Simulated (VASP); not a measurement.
A run of VASP 6.6.1 is set up as follows.

INCAR

```
PREC = Accurate
ENCUT = 520
EDIFF = 1E-6
ISMEAR = -1
SIGMA = 0.2241
LREAL = Auto
LASPH = True
NELM = 80
ALGO = Normal
ISIF = 2
LWAVE = False
LCHARG = True
GGA = PE
LELF = True
LVHAR = True
NBANDS = 63
```

Contents of KPOINTS:

```
Automatic mesh
0
Gamma
  2 2 2
  0.5 0.5 0.5
```

The input POSCAR:

```
SiO2
1.0
    0.0000000000      3.6749172110     -3.6749172110
    7.3498344220      0.0000000000      0.0000000000
   -3.6749172110     -7.3498344220     -3.6749172110
Si O
6 12
Direct
   -0.0061018155      0.5211240753      0.0038157776
    0.2907257330      0.8614575018      0.6819329133
    0.6653697284      0.1955629543      0.3305479453
    0.7992279820      0.5959666683      0.6623214058
    0.1667745507      0.9231213853      0.3488397860
    0.5388100519      0.2708845604      0.0133686458
    0.8991171257      0.5260895386      0.8177830486
    0.2682621884      0.9090522702      0.5081767995
    0.6320028997      0.2300859543      0.1773505712
    0.1306248021      0.6761975007      0.2344740350
    0.4337609734      0.0549244119      0.8399150664
    0.7398338096      0.4074656418      0.4886156332
    0.8406299124      0.3904925610      0.0467410983
    0.0517179905      0.7295083615      0.6710661833
    0.3707031356      0.0408551607      0.2877519699
    0.3253813890      0.4295800629      0.0219529662
    0.5706309048      0.7354435973      0.6551401102
    0.8719898026     -0.0208982032      0.3054021634
```

Potentials or basis: VASP PAW PBE potentials, release 64 (Si, O).

Launch:

```bash
$ cat potpaw_PBE.64/Si/POTCAR potpaw_PBE.64/O/POTCAR > POTCAR
$ mpirun -np 1 vasp_std > vasp.out
```

**Question.** What does it give for the band gap on the k mesh?

**Answer.** 4.01 eV, indirect (least direct gap 4.02 eV).

**Question.** Predict the pressure.

**Answer.** 6.7 GPa.

Stress tensor (GPa, compression positive):
```
 5.80  5.33 -0.43
 5.33  7.23  6.40
-0.43  6.40  7.05
```

Caveat: the k points lie up to 0.64 Å⁻¹ apart; forces of over 1 eV/Å act on the atoms, so gaps and moduli don't describe the material at rest. A k mesh can miss the band edges.

The PBE single point behind this (18 atoms in its input) needed 5.6 min on one MPI rank of Intel Xeon Platinum 8259CL (Skylake/Cascade Lake). The host was shared, so the time is rough.
